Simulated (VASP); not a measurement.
Runs of VASP 6.6.1 on MoSe. The structure is that of space group Pm-3m (No. 221), or close to it. The cells are those of the table. 

```csv
task,spin,cell,k mesh,cutoff (eV),smearing,gap on the mesh (eV),pressure (GPa),moment (μB)
single point,off,"a = 3.732 Å, 2 atoms",12 × 12 × 12,550,gaussian 0.1 eV,(a),-15.7,-
single point,collinear,"a = 3.434 Å, 2 atoms",12 × 12 × 12,520,gaussian 0.1 eV,none,4.5,4.00
single point,collinear,"a = 3.484 Å, 2 atoms",12 × 12 × 12,520,gaussian 0.1 eV,none,0.6,4.00
single point,collinear,"a = 3.531 Å, 2 atoms",12 × 12 × 12,550,fermi-dirac 0.05 eV,none,-2.4,4.00
single point,collinear,"a = 3.531 Å, 2 atoms",12 × 12 × 12,550,gaussian 0.1 eV,none,-2.4,4.00
relaxation of cell and atoms,collinear,"relaxed from a = 3.135 Å, 2 atoms",6 × 6 × 6,550,gaussian 0.1 eV,none,0.2,(b)
```

Alike in all rows: level r2SCAN+U; potentials or basis VASP PAW PBE potentials, release 64 (Mo_sv, Se); Mo d U = 4.38 eV.

Estimate the missing entries.

(a) 0.82; (b) 2.09.

Caveats: the PAW data sets were made with another functional, which shifts forces and pressure a little; the cell stands under tension (at least some runs); the cell stands under pressure (at least some runs).

A k mesh can miss the band edges, and the runs leave out spin-orbit coupling on Mo, Se.

A gap of «none» marks levels without a gap at the run's occupations.

Wall time of the runs with 2 atoms in the input: r2SCAN+U single point (5 runs), 7.5 to 55 min each; r2SCAN+U cell relaxation, 22 min. They ran on one MPI rank of AMD EPYC 7R13 (Zen 3) or virtual AMD Turin. Launch command: `mpirun -np 1 vasp_std > vasp.out`. This isn't a like-for-like benchmark. The hosts were shared with other jobs.
